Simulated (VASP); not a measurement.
Crystal: Mg3CdSe4.

```
Mg Se Cd
1.0
    -2.76779    2.76779    5.54528
     2.76779   -2.76779    5.54528
     2.76779    2.76779   -5.54528
Mg Se Cd
3 4 1
Direct
  0.75000 0.25000 0.50000
  0.00000 0.00000 0.00000
  0.25000 0.75000 0.50000
  0.50000 0.00000 0.50000
  0.75613 0.75613 0.00000
  0.00000 0.50000 0.50000
  0.24387 0.24387 0.00000
  0.50000 0.50000 0.00000
```

Base run:

| Item | Value |
| --- | --- |
| Program | VASP 6.6.1 |
| Functional | r2SCAN |
| Potentials or basis | VASP PAW PBE potentials, release 64 (Mg, Se, Cd) |
| Cutoff | 520 eV |
| k mesh | 6 × 6 × 6 |
| Occupations | gaussian, width 0.01 eV |
| Spin | no spin polarisation |

Its results: band gap on the k mesh 0.77 eV (least direct gap 1.60 eV); pressure -0.1 GPa; largest force 0.033 eV/Å.

The run is repeated on the same cell with these changes: functional from r2SCAN to PBE; occupations from gaussian, width 0.01 eV to fermi-dirac, width 0.02 eV. What comes out?

Band gap on the k mesh 0.27 eV (least direct gap 1.04 eV); pressure 1.3 GPa; largest force 0.043 eV/Å.

Caveats: semilocal functionals underestimate gaps, and a narrow one can read as zero; the PAW data sets were made with another functional, which shifts forces and pressure a little (at least some runs).

A k mesh can miss the band edges.

Wall-clock times with 8 atoms in the input: PBE single point, 1.7 min; r2SCAN single point, 6 min. They ran on one MPI rank of Intel Xeon 6975P-C (Granite Rapids). Launch command: `mpirun -np 1 vasp_std > vasp.out`. This isn't a like-for-like benchmark. The hosts were shared, so the times are rough.
